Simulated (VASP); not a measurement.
# Si in VASP: further runs, part 2 of 2

VASP 6.6.1.

**3. Single point, PBE+D3(BJ)**

This run uses another cell than the first one.

The input, INCAR:

```
ALGO = Normal ; DIPOL = 0.5 0.5 0.500
EDIFF = 1E-6 ; ENCUT = 400
GGA = PE ; GGA_COMPAT = F
IDIPOL = 3 ; ISIF = 2
ISMEAR = 0 ; IVDW = 12
LASPH = T ; LCHARG = T
LDIPOL = T ; LELF = T
LREAL = F ; LVACPOTAV = T
LVHAR = T ; LWAVE = F
NBANDS = 11 ; NELM = 120
NELMDL = -8 ; PREC = Accurate
SIGMA = 0.1
```

The input, KPOINTS:

```
k-points
0
Gamma
  15 15 1
```

The input, POSCAR:

```
Si
1.0
    3.8540000000      0.0000000000      0.0000000000
   -1.9270000000      3.3376619062      0.0000000000
    0.0000000000      0.0000000000     28.0000000000
Si
2
Direct
    0.3333333333      0.6666666667      0.5127500000
    0.6666666667      0.3333333333      0.4872500000
```

Potentials or basis: VASP PAW PBE potentials, release 64 (Si).

Started as:

```console
$ cat potpaw_PBE.64/Si/POTCAR > POTCAR
$ mpirun -np 1 vasp_std > vasp.out
```

OUTCAR:

```text
EDIFF = 1E-6
   ENCUT = 400
   GGA = PE
   ISIF = 2
   ISMEAR = 0
   IVDW = 12
   LASPH = T
   LREAL = F
   NELM = 120
   NELMDL = -8
   PREC = Accurate
 IVDW          = 12

 ion  position               nearest neighbor table
   1  0.333  0.667  0.513-   2 2.34   2 2.34   2 2.34
   2  0.667  0.333  0.487-   1 2.34   1 2.34   1 2.34

  LATTYP: Found a hexagonal cell.
 ALAT       =     3.8540000000
 C/A-ratio  =     7.2651790348

  Lattice vectors:

 A1 = (   3.8540000000,   0.0000000000,   0.0000000000)
 A2 = (  -1.9270000000,   3.3376619062,   0.0000000000)
 A3 = (   0.0000000000,   0.0000000000,  28.0000000000)

Analysis of symmetry for initial positions (statically):
=====================================================================
 Subroutine PRICEL returns:
 Original cell was already a primitive cell.

 Routine SETGRP: Setting up the symmetry group for a
 hexagonal supercell.

 Subroutine GETGRP returns: Found 12 space group operations
 (whereof 12 operations were pure point group operations)
 out of a pool of 24 trial point group operations.

The static configuration has the point symmetry D_3d.

Analysis of symmetry for dynamics (positions and initial velocities):
=====================================================================
 Subroutine PRICEL returns:
 Original cell was already a primitive cell.

 Routine SETGRP: Setting up the symmetry group for a
 hexagonal supercell.

 Subroutine GETGRP returns: Found 12 space group operations
 (whereof 12 operations were pure point group operations)
 out of a pool of 24 trial point group operations.

The dynamic configuration has the point symmetry D_3d.

 Subroutine INISYM returns: Found 12 space group operations
 (whereof 12 operations are pure point group operations),
 and found     1 'primitive' translations

----------------------------------------------------------------------------------------
[... 124 lines left out ...]
 non-spin polarized calculation
 Gauss-broadening in eV      SIGMA  =   0.10
  energy-cutoff  :      400.00
  volume of cell :      360.17
 maximum number of plane-waves:      6572
 NGX is ok and might be reduce to    28

 dipolmoment           0.000000      0.000000     -0.000000 electrons x Angstroem

 number of electron       8.0000000 magnetization

 dipolmoment           0.000000      0.000000      0.000000 electrons x Angstroem

 Free energy of the ion-electron system (eV)
  ---------------------------------------------------
  ext. energy  EPLUGINS =         0.00000000
  ---------------------------------------------------
  free energy    TOTEN  =        -9.48010612 eV

  energy without entropy =       -9.47910312  energy(sigma->0) =       -9.47960462

 E-fermi :  -3.4544     XC(G=0):  -1.5896

 val. band max:       -3.8788898662   @ k =   0.3333   0.2667   0.0000
 cond. band min:      -3.4543655552   @ k =   0.3333   0.3333   0.0000
 fundamental gap:      0.4245243110
 Fermi energy:        -3.4543655609

 k-point     1 :       0.0000    0.0000    0.0000
  band No.  band energies     occupation
      1     -14.0023      2.00000
      2      -6.6935      2.00000
      3      -3.9351      2.00000
      4      -3.9351      2.00000
      5      -1.4099      0.00000
      6      -0.9688      0.00000
      7       0.0766      0.00000
      8       0.0766      0.00000
      9       0.8843      0.00000
     10       1.1243      0.00000
     11       1.5405      0.00000
[... 309 lines left out ...]
 k-point    24 :       0.4000    0.2000    0.0000
  band No.  band energies     occupation
      1     -11.3896      2.00000
      2     -10.1964      2.00000
      3      -6.8040      2.00000
      4      -4.0481      2.00000
      5      -2.9874      0.00000
      6       0.6396      0.00000
      7       0.8560      0.00000
      8       2.6553      0.00000
      9       3.1671      0.00000
     10       4.5650      0.00000
     11       4.6849      0.00000

 [... further k-points ...]

------------------------ aborting loop because EDIFF is reached ----------------------------------------

 Edisp (eV)   -0.37970

 E8    (eV) :    -0.1689

  FORCE on cell =-STRESS in cart. coord.  units (eV):
  Direction    XX          YY          ZZ          XY          YZ          ZX
  --------------------------------------------------------------------------------------
  -------------------------------------------------------------------------------------
  Total      -1.06388    -1.06388    -0.58376     0.00000     0.00000     0.00000
  in kB      -4.73251    -4.73251    -2.59675     0.00000     0.00000     0.00000
  external pressure =       -4.02 kB  Pullay stress =        0.00 kB

 VOLUME and BASIS-vectors are now :
 -----------------------------------------------------------------------------
  energy-cutoff  :      400.00
  volume of cell :      360.17
      direct lattice vectors                 reciprocal lattice vectors
     3.854000000  0.000000000  0.000000000     0.259470680  0.149805467  0.000000000
    -1.927000000  3.337661906  0.000000000     0.000000000  0.299610934  0.000000000
     0.000000000  0.000000000 28.000000000     0.000000000  0.000000000  0.035714286

 POSITION                                       TOTAL-FORCE (eV/Angst)
 -----------------------------------------------------------------------------------
     -0.00000      2.22511     14.35700        -0.000000      0.000000     -0.811495
      1.92700      1.11255     13.64300         0.000000     -0.000000      0.811495
 -----------------------------------------------------------------------------------
    total drift:                               -0.000000     -0.000000     -0.000000

  FREE ENERGIE OF THE ION-ELECTRON SYSTEM (eV)
  ---------------------------------------------------
  free  energy   TOTEN  =        -9.8598077200 eV

  energy  without entropy=       -9.8588047157  energy(sigma->0) =       -9.85930622

 vacuum level on the upper side and lower side of the slab         1.162         1.162
```

stdout:

```text
POSCAR found type information on POSCAR Si
 POSCAR found :  1 types and       2 ions
 scaLAPACK will be used
 LDA part: xc-table for (Slater+PW92), standard interpolation
 POSCAR, INCAR and KPOINTS ok, starting setup
 FFT: planning ... GRIDC
 FFT: planning ... GRID_SOFT
 FFT: planning ... GRID
 WAVECAR not read
 entering main loop
 -----------------------------------------------------------------------------
|                                                                             |
|           W    W    AA    RRRRR   N    N  II  N    N   GGGG   !!!           |
|           W    W   A  A   R    R  NN   N  II  NN   N  G    G  !!!           |
|           W    W  A    A  R    R  N N  N  II  N N  N  G       !!!           |
|           W WW W  AAAAAA  RRRRR   N  N N  II  N  N N  G  GGG   !            |
|           WW  WW  A    A  R   R   N   NN  II  N   NN  G    G                |
|           W    W  A    A  R    R  N    N  II  N    N   GGGG   !!!           |
|                                                                             |
|     Did not find any points to average over, which means that no vacuum     |
|     field-free region was found. Please increase the size of  your cell     |
|     in the dimension of the dipole correction to obtain accurate            |
|     workfunction values.                                                    |
|                                                                             |
 -----------------------------------------------------------------------------
```

Run time: 2.1 min. Hardware: 1 thread of Intel Xeon 8481C, shared host; peak memory 0.41 GiB.

What came out:

```yaml
Free_energy: -9.8598 eV
Largest_force: 0.811 eV/Å
Band_gap_on_the_k_mesh: zero (filled and empty bands touch)
Dispersion_energy_per_atom: -0.190 eV
```

Forces in eV/Å, atoms in the order of the input:
```
Si   0.000  0.000 -0.811
Si   0.000  0.000  0.811
```

The gap in the log of VASP goes by the Fermi energy; the results here count the filled bands.